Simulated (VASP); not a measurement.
# Si3IrRu (P4mm) in VASP: further runs

The runs below take Si3IrRu through single point, with PBE.

All numbers are computed with VASP 6.6.1; they aren't measurements. Logs are shortened: lines on timing, memory, paths and dates and some standing lists are left out, and cuts for length are marked.

## 1. The cell of the first run

Symmetry: P4mm, No. 99, tetragonal system. Conventional cell: a = 3.648 Å, b = 3.648 Å, c = 6.119 Å, α = 90.00°, β = 90.00°, γ = 90.00°. Si (site symmetry 2mm) has 2 Ru at 2.34 Å and 2 Ir at 2.48 Å and 6 Si at 2.58 to 2.91 Å within 3.1 Å. Si (site symmetry 4mm) has 1 Ru at 2.39 Å and 4 Ir at 2.65 Å and 4 Si at 2.91 Å within 3.2 Å. Within 3.1 Å of Ru (site symmetry 4mm) lie 5 Si at 2.34 to 2.39 Å. Ir (site symmetry 4mm) has 8 Si at 2.48 to 2.65 Å within 3.3 Å.

The cell was generated, and may not be a known phase.

## 2. Single point, PBE

INCAR

```
SYSTEM = Si3IrRu
PREC = Accurate ; ENCUT = 500
EDIFF = 1E-6 ; ISMEAR = 0
SIGMA = 0.1 ; LREAL = .False.
LASPH = .True. ; NELM = 120
ALGO = Normal ; ISIF = 2
LWAVE = .False. ; LCHARG = .True.
GGA = PE ; LELF = .True.
LVHAR = .True. ; NBANDS = 26
GGA_COMPAT = .False.
```

KPOINTS

```
regular mesh
0
Gamma
  6 6 4
  0 0 0
```

POSCAR

```
Si3IrRu
1.0
    3.6482887425      0.0000000000      0.0000000000
    0.0000000000      3.6482887425      0.0000000000
    0.0000000000      0.0000000000      6.1186230911
Si Ru Ir
3 1 1
Direct
    0.0000000000      0.5000000000      0.4186774839
    0.5000000000      0.0000000000      0.4186774839
    0.5000000000      0.5000000000      0.0490566957
    0.5000000000      0.5000000000      0.6589345716
    0.0000000000      0.0000000000      0.1448537749
```

Potentials or basis: VASP PAW PBE potentials, release 64 (Si, Ru_pv, Ir).

Run with:

```bash
$ cat potpaw_PBE.64/Si/POTCAR potpaw_PBE.64/Ru_pv/POTCAR potpaw_PBE.64/Ir/POTCAR > POTCAR
$ mpirun -np 1 vasp_std > vasp.out
```

OUTCAR:

```text
SYSTEM = Si3IrRu
   PREC = Accurate
   ENCUT = 500
   EDIFF = 1E-6
   ISMEAR = 0
   LREAL = .False.
   LASPH = .True.
   NELM = 120
   ISIF = 2
   GGA = PE

 ion  position               nearest neighbor table
   1  0.000  0.500  0.419-   4 2.34   4 2.34   5 2.48   5 2.48   2 2.58   2 2.58   2 2.58   2 2.58
                             3 2.91   3 2.91
   2  0.500  0.000  0.419-   4 2.34   4 2.34   5 2.48   5 2.48   1 2.58   1 2.58   1 2.58   1 2.58
                             3 2.91   3 2.91
   3  0.500  0.500  0.049-   4 2.39   5 2.65   5 2.65   5 2.65   5 2.65   1 2.91   1 2.91   2 2.91
                             2 2.91
   4  0.500  0.500  0.659-   1 2.34   2 2.34   2 2.34   1 2.34   3 2.39
   5  0.000  0.000  0.145-   1 2.48   2 2.48   1 2.48   2 2.48   3 2.65   3 2.65   3 2.65   3 2.65

  LATTYP: Found a simple tetragonal cell.
 ALAT       =     3.6482887425
 C/A-ratio  =     1.6771213911

  Lattice vectors:

 A1 = (   3.6482887425,   0.0000000000,   0.0000000000)
 A2 = (   0.0000000000,   3.6482887425,   0.0000000000)
 A3 = (   0.0000000000,   0.0000000000,   6.1186230911)

Analysis of symmetry for initial positions (statically):
=====================================================================
 Subroutine PRICEL returns:
 Original cell was already a primitive cell.

 Routine SETGRP: Setting up the symmetry group for a
 simple tetragonal supercell.

 Subroutine GETGRP returns: Found  8 space group operations
 (whereof  8 operations were pure point group operations)
 out of a pool of 16 trial point group operations.

The static configuration has the point symmetry C_4v.

Analysis of symmetry for dynamics (positions and initial velocities):
=====================================================================
 Subroutine PRICEL returns:
 Original cell was already a primitive cell.

 Routine SETGRP: Setting up the symmetry group for a
 simple tetragonal supercell.

 Subroutine GETGRP returns: Found  8 space group operations
 (whereof  8 operations were pure point group operations)
 out of a pool of 16 trial point group operations.

The dynamic configuration has the point symmetry C_4v.

 Subroutine INISYM returns: Found  8 space group operations
 (whereof  8 operations are pure point group operations),
 and found     1 'primitive' translations

----------------------------------------------------------------------------------------

                                     Primitive cell

  volume of cell :      81.4389

  direct lattice vectors                    reciprocal lattice vectors
     3.648288743  0.000000000  0.000000000     0.274101112  0.000000000  0.000000000
     0.000000000  3.648288743  0.000000000     0.000000000  0.274101112  0.000000000
     0.000000000  0.000000000  6.118623091     0.000000000  0.000000000  0.163435463

  length of vectors
     3.648288743  3.648288743  6.118623091     0.274101112  0.274101112  0.163435463

  position of ions in fractional coordinates (direct lattice)
     0.000000000  0.500000000  0.418677484
     0.500000000  0.000000000  0.418677484
     0.500000000  0.500000000  0.049056696
     0.500000000  0.500000000  0.658934572
     0.000000000  0.000000000  0.144853775

  ion indices of the primitive-cell ions
   primitive index   ion index
                 1           1
                 2           2
                 3           3
                 4           4
                 5           5

----------------------------------------------------------------------------------------

 KPOINTS: regular mesh

Automatic generation of k-mesh.
 Grid dimensions read from file:
 generate k-points for:    6    6    4

 Generating k-lattice:

  Cartesian coordinates                     Fractional coordinates (reciprocal lattice)
     0.045683519  0.000000000  0.000000000     0.166666667  0.000000000  0.000000000
     0.000000000  0.045683519  0.000000000     0.000000000  0.166666667  0.000000000
     0.000000000  0.000000000  0.040858866     0.000000000  0.000000000  0.250000000

  Length of vectors
     0.045683519  0.045683519  0.040858866

  Shift w.r.t. Gamma in fractional coordinates (k-lattice)
     0.000000000  0.000000000  0.000000000

 Subroutine IBZKPT returns following result:
 ===========================================

 Found     30 irreducible k-points:

 Following reciprocal coordinates:
            Coordinates               Weight
  0.000000  0.000000  0.000000      1.000000
  0.166667  0.000000  0.000000      4.000000
  0.333333  0.000000  0.000000      4.000000
  0.500000  0.000000  0.000000      2.000000
  0.166667  0.166667  0.000000      4.000000
  0.333333  0.166667  0.000000      8.000000
[... 16 lines left out ...]
  0.333333  0.000000  0.500000      4.000000
  0.500000  0.000000  0.500000      2.000000
 [... further k-points ...]
   k-points           NKPTS =     30   k-points in BZ     NKDIM =     30   number of bands    NBANDS=     26
   number of dos      NEDOS =    301   number of ions     NIONS =      5
   total plane-waves  NPLWV =  37632
   dimension x,y,z NGX =    28 NGY =   28 NGZ =   48
   dimension x,y,z NGXF=    56 NGYF=   56 NGZF=   96
   ions per type =               3   1   1
   NGX,Y,Z   is equivalent  to a cutoff of  12.76, 12.76, 13.04 a.u.
   NGXF,Y,Z  is equivalent  to a cutoff of  25.52, 25.52, 26.08 a.u.
 SYSTEM =  Si3IrRu
   PREC   = accura    normal or accurate (medium, high low for compatibility)
   ISTART =      0    job   : 0-new  1-cont  2-samecut
   ICHARG =      2    charge: 1-file 2-atom 10-const
   ISPIN  =      1    spin polarized calculation?
   LNONCOLLINEAR =      F non collinear calculations
   LSORBIT =      F    spin-orbit coupling
   LASPH  =      T    aspherical Exc in radial PAW
   ENCUT  =  500.0 eV  36.75 Ry    6.06 a.u.   6.65  6.65 11.16*2*pi/ulx,y,z
   NELM   =    120;   NELMIN=  2; NELMDL= -5     # of ELM steps
   EDIFF  = 0.1E-05   stopping-criterion for ELM
   LREAL  =      F    real-space projection
   EDIFFG = 0.1E-04   stopping-criterion for IOM
   NSW    =      0    number of steps for IOM
   IBRION =     -1    ionic relax: 0-MD 1-quasi-New 2-CG
   NFREE  =      0    steps in history (QN), initial steepest desc. (CG)
   ISIF   =      2    stress and relaxation
   ISYM   =      2    0-nonsym 1-usesym 2-fastsym
   POTIM  = 0.5000    time-step for ionic-motion
   TEBEG  =    0.0;   TEEND  =   0.0 temperature during run
   PSTRESS=    0.0 pullay stress
   NELECT =      35.0000    total number of electrons
   NUPDOWN=      -1.0000    fix difference up-down
   EMIN   =  10.00;   EMAX   =-10.00  energy-range for DOS
   EFERMI =   0.00;   METHOD = LEGACY
   ISMEAR =     0;   SIGMA  =   0.10  broadening in eV -4-tet -1-fermi 0-gaus
   EFERMI_NEDOS =   21; number of points for ismear=-14 and -15
   IALGO  =     38    algorithm
   IMIX   =      4    mixing-type and parameters
     AMIX     =   0.40;   BMIX     =  1.00
     AMIX_MAG =   1.60;   BMIX_MAG =  1.00
  volume/ion in A,a.u.               =      16.29       109.92
  Fermi-wavevector in a.u.,A,eV,Ry     =   1.235436  2.334635 20.766590  1.526301
  Thomas-Fermi vector in A             =   2.370085
   LORBIT       =      0    0 simple, 1 ext, 2 COOP (PROOUT), +10 PAW based schemes
   GGA     = PE    functional components
   LHFCALC =     F    Hartree Fock is set to
   AEXX    =    0.0000 exact exchange contribution
   IVDW    =     0    specifies the selected vdW correction
   LEPSILON=     F    determine dielectric tensor
   LRPA    =     F    only Hartree local field effects (RPA)
 non-spin polarized calculation
 Gauss-broadening in eV      SIGMA  =   0.10
  energy-cutoff  :      500.00
  volume of cell :       81.44
 maximum number of plane-waves:      2092
 NGX is ok and might be reduce to    28

 number of electron      34.9999993 magnetization

 Free energy of the ion-electron system (eV)
  ---------------------------------------------------
  ext. energy  EPLUGINS =         0.00000000
  ---------------------------------------------------
  free energy    TOTEN  =       -34.90115705 eV

  energy without entropy =      -34.88783407  energy(sigma->0) =      -34.89449556

 E-fermi :   8.7743     XC(G=0): -11.3203

 val. band max:        8.7743297076   @ k =   0.5000   0.1667   0.2500
 cond. band min:       8.8208063924   @ k =   0.5000   0.3333   0.2500
 fundamental gap:      0.0464766848
 Fermi energy:         8.7743309857

 k-point     1 :       0.0000    0.0000    0.0000
  band No.  band energies     occupation
      1     -34.1288      2.00000
      2     -33.7127      2.00000
      3     -33.7127      2.00000
      4      -4.6273      2.00000
      5      -0.3524      2.00000
      6       2.6310      2.00000
[... 18 lines left out ...]
     25      15.8917      0.00000
     26      15.9002      0.00000

 k-point     2 :       0.1667    0.0000    0.0000
  band No.  band energies     occupation
      1     -34.1282      2.00000
      2     -33.7184      2.00000
      3     -33.7123      2.00000
      4      -4.3183      2.00000
      5      -0.1083      2.00000
      6       1.6048      2.00000
[... 18 lines left out ...]
     25      14.3931      0.00000
     26      15.2583      0.00000

 k-point     3 :       0.3333    0.0000    0.0000
  band No.  band energies     occupation
      1     -34.1271      2.00000
      2     -33.7297      2.00000
      3     -33.7116      2.00000
      4      -3.4228      2.00000
      5      -0.2969      2.00000
      6       0.6944      2.00000
[... 572 lines left out ...]
 k-point    23 :       0.3333    0.0000    0.5000
  band No.  band energies     occupation
      1     -34.1271      2.00000
      2     -33.7297      2.00000
      3     -33.7116      2.00000
      4      -3.2849      2.00000
      5      -0.2263      2.00000
      6       0.0245      2.00000
[... 18 lines left out ...]
     25      13.7374      0.00000
     26      15.6835      0.00000

 k-point    24 :       0.5000    0.0000    0.5000
  band No.  band energies     occupation
      1     -34.1265      2.00000
      2     -33.7354      2.00000
      3     -33.7112      2.00000
      4      -1.9807      2.00000
      5      -1.8704      2.00000
      6       0.6860      2.00000
[... 18 lines left out ...]
     25      13.9222      0.00000
     26      15.6964      0.00000

 [... further k-points ...]

------------------------ aborting loop because EDIFF is reached ----------------------------------------

  FORCE on cell =-STRESS in cart. coord.  units (eV):
  Direction    XX          YY          ZZ          XY          YZ          ZX
  --------------------------------------------------------------------------------------
  -------------------------------------------------------------------------------------
  Total       -0.5910323     -0.5910323     -0.7734702      0.0000000     -0.0000000      0.0000000
  in kB      -11.6275891    -11.6275891    -15.2167563      0.0000000     -0.0000000      0.0000000
  external PRESSURE =     -12.8239782 kB  Pullay stress =       0.0000000 kB

 VOLUME and BASIS-vectors are now :
 -----------------------------------------------------------------------------
  energy-cutoff  :      500.00
  volume of cell :       81.44
      direct lattice vectors                 reciprocal lattice vectors
     3.648288743  0.000000000  0.000000000     0.274101112  0.000000000  0.000000000
     0.000000000  3.648288743  0.000000000     0.000000000  0.274101112  0.000000000
     0.000000000  0.000000000  6.118623091     0.000000000  0.000000000  0.163435463

 POSITION                                       TOTAL-FORCE (eV/Angst)
 -----------------------------------------------------------------------------------
      0.00000      1.82414      2.56173         0.000000      0.000000     -0.118797
      1.82414      0.00000      2.56173         0.000000      0.000000     -0.118797
      1.82414      1.82414      0.30016         0.000000     -0.000000      0.109896
      1.82414      1.82414      4.03177         0.000000      0.000000     -0.094595
      0.00000      0.00000      0.88631         0.000000     -0.000000      0.222293
 -----------------------------------------------------------------------------------
    total drift:                                0.000000      0.000000     -0.000478

  FREE ENERGIE OF THE ION-ELECTRON SYSTEM (eV)
  ---------------------------------------------------
  free  energy   TOTEN  =       -34.9011570451 eV

  energy  without entropy=      -34.8878340702  energy(sigma->0) =      -34.89449556
```

Wall time 56 s (1 thread of Intel Xeon 8481C, shared host); peak memory 0.22 GiB.

Results:

```yaml
Free_energy: -34.9012 eV
Pressure: -1.3 GPa
Largest_force: 0.222 eV/Å
Band_gap_on_the_k_mesh: zero (an odd number of electrons rules out a gap without spin polarisation)
```

Forces in eV/Å, atoms in the order of the input:
```
Si   0.000  0.000 -0.119
Si   0.000  0.000 -0.119
Si   0.000  0.000  0.110
Ru   0.000  0.000 -0.095
Ir   0.000  0.000  0.222
```

Caveat: spin-orbit coupling is left out, which moves the levels of the heavy elements; an odd number of electrons without spin polarisation forces a metal; a magnetic or distorted state may lie lower.

## 3. Single point, PBE

This run uses another cell than the first one, of 17.34 Å³/atom.

INCAR

```
SYSTEM = Si3IrRu
ALGO = Normal
EDIFF = 1E-6
ENCUT = 500
GGA = PE
GGA_COMPAT = .False.
ISIF = 2
ISMEAR = 0
LASPH = .True.
LCHARG = .False.
LREAL = .False.
LWAVE = .False.
NBANDS = 26
NELM = 120
PREC = Accurate
SIGMA = 0.2
```

KPOINTS

```
k-points
0
Gamma
  4 4 4
  0 0 0
```

POSCAR

```
Si3IrRu
1.0
    4.1099611677      0.0000000000      0.0000000000
    0.0000000000      4.1099611677      0.0000000000
    0.0000000000      0.0000000000      5.1336125498
Si Ru Ir
3 1 1
Direct
    0.0000000000      0.5000000000      0.1293786548
    0.5000000000      0.0000000000      0.1293786548
    0.5000000000      0.5000000000      0.8246829806
    0.0000000000      0.0000000000      0.3708371586
    0.5000000000      0.5000000000      0.3782057212
```

Potentials or basis: VASP PAW PBE potentials, release 64 (Si, Ru_pv, Ir).

Run with:

```bash
$ cat potpaw_PBE.64/Si/POTCAR potpaw_PBE.64/Ru_pv/POTCAR potpaw_PBE.64/Ir/POTCAR > POTCAR
$ mpirun -np 1 vasp_std > vasp.out
```

Wall time 54 s (1 thread of Intel Xeon 8481C, shared host); peak memory 0.2 GiB.

It converged, with:

| Property | Result |
| --- | --- |
| Free energy | -33.9823 eV |
| Pressure | 0.3 GPa |
| Largest force | 0.093 eV/Å |
| Band gap on the k mesh | zero (an odd number of electrons rules out a gap without spin polarisation) |

Forces in eV/Å, atoms in the order of the input:
```
Si   0.000  0.000 -0.055
Si   0.000  0.000 -0.055
Si   0.000  0.000 -0.006
Ru   0.000  0.000  0.024
Ir   0.000  0.000  0.093
```

Stress tensor (GPa, compression positive):
```
0.26 0.00 0.00
0.00 0.26 0.00
0.00 0.00 0.40
```

Levels at points of the mesh, in eV from the Fermi level:
| k point | band 13 | band 14 | band 15 | band 16 | band 17 | band 18 | band 19 | band 20 | band 21 | band 22 |
| --- | --- | --- | --- | --- | --- | --- | --- | --- | --- | --- |
| (0.00, 0.00, 0.00) | -1.74 | -1.12 | -1.12 | -1.04 | -1.02 | -0.06 | 1.44 | 2.48 | 3.75 | 3.75 |
| (0.50, 0.00, 0.00) | -2.03 | -1.75 | -1.69 | -1.64 | -0.46 | -0.42 | -0.21 | 1.35 | 2.69 | 3.06 |
| (0.50, 0.50, 0.00) | -2.39 | -1.74 | -1.03 | -1.03 | -0.62 | -0.62 | -0.50 | 1.10 | 2.56 | 4.43 |
| (0.00, 0.00, 0.50) | -1.48 | -1.48 | -0.06 | 0.48 | 0.48 | 0.94 | 1.31 | 1.31 | 1.44 | 2.62 |
| (0.50, 0.00, 0.50) | -1.94 | -1.94 | -1.93 | -1.86 | -0.89 | 0.66 | 0.96 | 2.84 | 3.61 | 4.03 |
| (0.50, 0.50, 0.50) | -2.49 | -1.74 | -1.71 | -1.71 | -0.65 | -0.65 | 0.25 | 1.91 | 3.40 | 5.11 |

Caveat: the k points lie up to 0.38 Å⁻¹ apart, too coarse for converged energies and pressures of a metal; spin-orbit coupling is left out, which moves the levels of the heavy elements; an odd number of electrons without spin polarisation forces a metal; a magnetic or distorted state may lie lower.

The gap in the log of VASP goes by the Fermi energy; the results here count the filled bands.